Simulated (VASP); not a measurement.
Crystal: B6As.

```
B As
1.0
     3.06842    1.77155    3.96494
    -3.06842    1.77155    3.96494
     0.00000   -3.54311    3.96494
B As
12 2
Direct
  0.01529 0.01529 0.32488
  0.01529 0.32488 0.01529
  0.82186 0.27249 0.82186
  0.82186 0.82186 0.27249
  0.27249 0.82186 0.82186
  0.72751 0.17814 0.17814
  0.17814 0.72751 0.17814
  0.17814 0.17814 0.72751
  0.98471 0.67512 0.98471
  0.98471 0.98471 0.67512
  0.67512 0.98471 0.98471
  0.32488 0.01529 0.01529
  0.60055 0.60055 0.60055
  0.39945 0.39945 0.39945
```

Base run:

```yaml
Program: VASP 6.6.1
Functional: r2SCAN
Potentials_or_basis: VASP PAW PBE potentials, release 64 (B, As)
Cutoff: 520 eV
k_mesh: 6 × 6 × 6
Occupations: fermi-dirac, width 0.05 eV
Spin: no spin polarisation
```

Its results: band gap on the k mesh 2.88 eV (least direct gap 2.96 eV); pressure 0.0 GPa; largest force 0.026 eV/Å.

Q: The run is repeated on the same cell with these changes: functional from r2SCAN to PBEsol. What comes out?

A: Band gap on the k mesh 2.64 eV (least direct gap 2.67 eV); pressure -1.0 GPa; largest force 0.059 eV/Å.

Caveats: the PAW data sets were made with another functional, which shifts forces and pressure a little.

A k mesh can miss the band edges.

Timing: of two timed runs behind this (inputs of 14 atoms), the shorter needed 2.7 min of wall time and the longer 10 min, on one MPI rank of Intel Xeon 8259CL. Launch command: `mpirun -np 1 vasp_std > vasp.out`. The hosts were shared with other jobs, which can slow a run.
